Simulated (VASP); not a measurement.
Runs of VASP 6.6.1 on Co. The structure is that of space group Pm-3m (No. 221), or close to it. The cells are those of the table. 

```tsv
cell	k mesh	gap on the mesh (eV)	pressure (GPa)
a = 2.254 Å, 1 atom	15 × 15 × 15	none	7.2
a = 2.285 Å, 1 atom	22 × 22 × 22	none	-0.7
a = 2.315 Å, 1 atom	15 × 15 × 15	none	-7.0
a = 2.190 Å, 1 atom	15 × 15 × 15	none	(a)
a = 2.344 Å, 1 atom	15 × 15 × 15	none	(b)
```

Alike in all rows: task single point; level PBE; potentials or basis VASP PAW PBE potentials, release 64 (Co); no spin polarisation; cutoff (eV) 520; smearing fermi-dirac 0.1 eV.

Q: Fill in the values left out.

A: (a) 29.7; (b) -12.0.

Caveats: the run has no spin polarisation.

A gap of «none» marks levels without a gap at the run's occupations.

Run times: 5 timed runs behind this (PBE single point) took 8.7 to 48 s of wall time each (median 19 s), on one MPI rank of Intel Xeon 8259CL. Launch command: `mpirun -np 1 vasp_std > vasp.out`. The hosts were shared with other jobs.
